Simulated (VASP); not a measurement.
Write the native input for VASP 6.6.1 that does the following.

```yaml
Task: single point
Functional: r2SCAN
Potentials_or_basis: VASP PAW PBE potentials, release 64 (Ta_pv, N)
Cutoff: 520 eV
k_mesh: 18 × 18 × 14
Occupations: gaussian, width 0.1 eV
Spin: no spin polarisation
Dipole_correction: no
Further_INCAR_settings: ALGO = Normal; EDIFF = 1e-07; NBANDS = 15
```

TaN:

```
CELL_PARAMETERS angstrom
2.90474 0.00000 0.00000
-1.45237 2.51557 0.00000
0.00000 0.00000 2.85894
ATOMIC_POSITIONS crystal
Ta 0.33333 0.66667 0.50000
N 0.00000 0.00000 0.00000
```

The input as run:

POSCAR

```
TaN
1.0
    2.9047354435      0.0000000000      0.0000000000
   -1.4523677217      2.5155746854      0.0000000000
    0.0000000000      0.0000000000      2.8589381768
Ta N
1 1
Direct
    0.3333333333      0.6666666667      0.5000000000
    0.0000000000      0.0000000000      0.0000000000
```

INCAR.step1

```
PREC     = Accurate       # precision mode
ENCUT    = 520            # plane-wave cutoff, eV
ISMEAR   = 0              # smearing method
SIGMA    = 0.1            # smearing width, eV
LREAL    = F              # projectors in reciprocal space
LASPH    = T              # aspherical terms in the spheres
NELM     = 100            # most SCF steps
NBANDS   = 15             # bands
GGA      = PE             # functional
ALGO     = Normal         # electronic algorithm
EDIFF    = 1E-4           # SCF threshold, eV
LWAVE    = T              # write WAVECAR
LCHARG   = F              # write CHGCAR
```

INCAR.step2

```
PREC     = Accurate       # precision mode
ENCUT    = 520            # plane-wave cutoff, eV
EDIFF    = 1E-7           # SCF threshold, eV
ISMEAR   = 0              # smearing method
SIGMA    = 0.1            # smearing width, eV
LREAL    = F              # projectors in reciprocal space
LASPH    = T              # aspherical terms in the spheres
NELM     = 100            # most SCF steps
ALGO     = Normal         # electronic algorithm
ISIF     = 2              # what is computed and relaxed
LWAVE    = F              # write WAVECAR
LCHARG   = F              # write CHGCAR
METAGGA  = R2SCAN         # meta-GGA
LMIXTAU  = T            
NBANDS   = 15             # bands
ISTART   = 1
```

KPOINTS

```
Automatic mesh
0
Gamma
  18 18 14
```

Potentials or basis: VASP PAW PBE potentials, release 64 (Ta_pv, N).

Launch:

```bash
$ cat potpaw_PBE.64/Ta_pv/POTCAR potpaw_PBE.64/N/POTCAR > POTCAR
$ cp INCAR.step1 INCAR
$ mpirun -np 1 vasp_std > vasp.out
$ cp INCAR.step2 INCAR
$ mpirun -np 1 vasp_std > vasp.out
```

It gave:

| Item | Value |
| --- | --- |
| Pressure | 13.5 GPa |
| Band gap on the k mesh | zero (bands 8 and 9 overlap by 0.26 eV) |

Caveat: the cell stands under pressure; the PAW data sets were made with another functional, which shifts forces and pressure a little; spin-orbit coupling is left out, which moves the levels of the heavy elements.

Wall time 3.9 min on 1 thread of Intel(R) Xeon(R) Platinum 8375C CPU @ 2.90GHz (Ice Lake), on a shared host, peak memory 0.22 GiB.
